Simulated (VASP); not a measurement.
Crystal: BaTiO3.

```
CELL_PARAMETERS angstrom
3.99980 0.00000 0.00000
0.00000 3.99980 0.00000
0.00000 0.00000 4.01800
ATOMIC_POSITIONS crystal
Ba 0.00000 0.00000 0.00000
Ti 0.50000 0.50000 0.49000
O 0.50000 0.50000 0.01900
O 0.50000 0.00000 0.51700
O 0.00000 0.50000 0.51700
```

```yaml
Program: VASP 6.6.1
Task: relaxation of cell and atoms
Functional: PBE
Potentials_or_basis: VASP PAW PBE potentials, release 64 (Ba_sv, Ti_sv, O)
Cutoff: 600 eV
k_mesh: 8 × 8 × 8
Occupations: gaussian, width 0.05 eV
Spin: no spin polarisation
```

At the start: pressure 4.0 GPa; volume 12.86 Å³/atom.

Where does the relaxation end?

Over 16 steps the energy falls by 11.3 meV/atom and the volume is 13.47 Å³/atom (+4.8 %); space group P4mm (No. 99, to 0.1 Å) before and after.

The path:
| step | energy change (eV) | largest force (eV/Å) | pressure (GPa) | volume (Å³) |
| --- | --- | --- | --- | --- |
| 1 | 0.0000 | 0.2770 | 4.05 | 64.28 |
| 2 | -0.0134 | 0.4545 | -3.17 | 67.35 |
| 3 | -0.0242 | 0.3757 | -0.43 | 66.09 |
| 4 | -0.0337 | 0.2259 | -0.19 | 66.20 |
| 5 | -0.0400 | 0.1168 | 0.41 | 66.36 |
| 6 | -0.0463 | 0.1176 | 0.04 | 66.74 |
| 7 | -0.0505 | 0.1749 | -0.44 | 67.43 |
| 8 | -0.0536 | 0.1315 | 0.32 | 67.09 |
| 9 | -0.0538 | 0.1173 | 0.57 | 66.98 |
| 10 | -0.0557 | 0.1122 | -0.09 | 67.28 |
| 11 | -0.0557 | 0.1289 | -0.19 | 67.32 |
| 12 | -0.0561 | 0.0850 | 0.19 | 67.29 |
| 13 | -0.0563 | 0.0290 | 0.04 | 67.31 |
| 14 | -0.0564 | 0.0133 | 0.01 | 67.34 |
| 15 | -0.0564 | 0.0146 | -0.02 | 67.36 |
| 16 | -0.0565 | 0.0094 | 0.04 | 67.36 |

Final structure:
```xyz
5
Lattice="3.9972 0.0000 0.0000 0.0000 3.9972 0.0000 0.0000 0.0000 4.2155" Properties=species:S:1:pos:R:3 pbc="T T T"
Ba    0.0000    0.0000    4.1771
Ti    1.9986    1.9986    1.9907
O     1.9986    1.9986    0.1738
O     1.9986    0.0000    2.1893
O     0.0000    1.9986    2.1893
```

Time and hardware: the PBE cell relaxation behind this (5 atoms in its input) took 26 min on one MPI rank of virtual AMD Turin. The command was `mpirun -np 1 vasp_std > vasp.out`. The host was shared with other jobs, which can slow a run.
